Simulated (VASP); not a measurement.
## MgS: elastic constants with LDA

MgS:

```xyz
2
Lattice="0.0000 2.4819 2.4819 2.4819 0.0000 2.4819 2.4819 2.4819 0.0000" Properties=species:S:1:pos:R:3 pbc="T T T"
Mg    0.0000    0.0000    0.0000
S     2.4819    2.4819    2.4819
```

```yaml
Program: VASP 6.6.1
Task: elastic constants
Functional: LDA
Potentials_or_basis: VASP PAW LDA potentials, release 64 (Mg, S)
Cutoff: 600 eV
k_mesh: 8 × 8 × 8
Occupations: gaussian, width 0.01 eV
Spin: no spin polarisation
Dipole_correction: no
Ions_in_elastic_constants: relaxed
Further_INCAR_settings: ALGO = Normal; EDIFF = 1e-08; NBANDS = 11; IBRION = 6; POTIM = 0.015; NSW = 1; ISIF = 3
```

| Quantity | Value |
| --- | --- |
| Elastic constants C11, C12, C44 | 254, 57, 63 GPa |
| Voigt bulk modulus | 123 GPa |
| Highest phonon frequency at Γ, LO-TO splitting left out | 322 cm⁻¹ |

Phonon frequencies in cm⁻¹ (negative: imaginary):
```tsv
q point	frequencies
(0.000, 0.000, 0.000)	0 0 0 322 322 322
```

Elastic tensor in Voigt notation (GPa, in the Cartesian axes of the cell as first typed):
```
254  57  57   0   0   0
 57 254  57   0   0   0
 57  57 254   0   0   0
  0   0   0  63   0   0
  0   0   0   0  63   0
  0   0   0   0   0  63
```

Clamped-ion elastic tensor (GPa):
```
254  57  57   0   0   0
 57 254  57   0   0   0
 57  57 254   0   0   0
  0   0   0  63   0   0
  0   0   0   0  63   0
  0   0   0   0   0  63
```

It took 4.1 min on 1 thread of Intel Xeon 8481C (shared host), peak memory 0.24 GiB.

On the elastic constants: the cell is under a pressure of 9.4 GPa, the mean of the first three numbers on OUTCAR's first "in kB" line. With IBRION = 6, VASP's tables follow a convention in which the nine constants of the upper-left block (C11, C12, …, C33) lack the cell's pressure, while stability, moduli and sound speeds follow from the slopes of stress against strain, which include it. So 9.4 GPa was added to those nine, and the others, such as C44, are unchanged. That makes C11 254 GPa in place of 245, and the Voigt bulk modulus 123 GPa in place of 113.

Caveat: the cell is under stress, which shifts elastic constants.
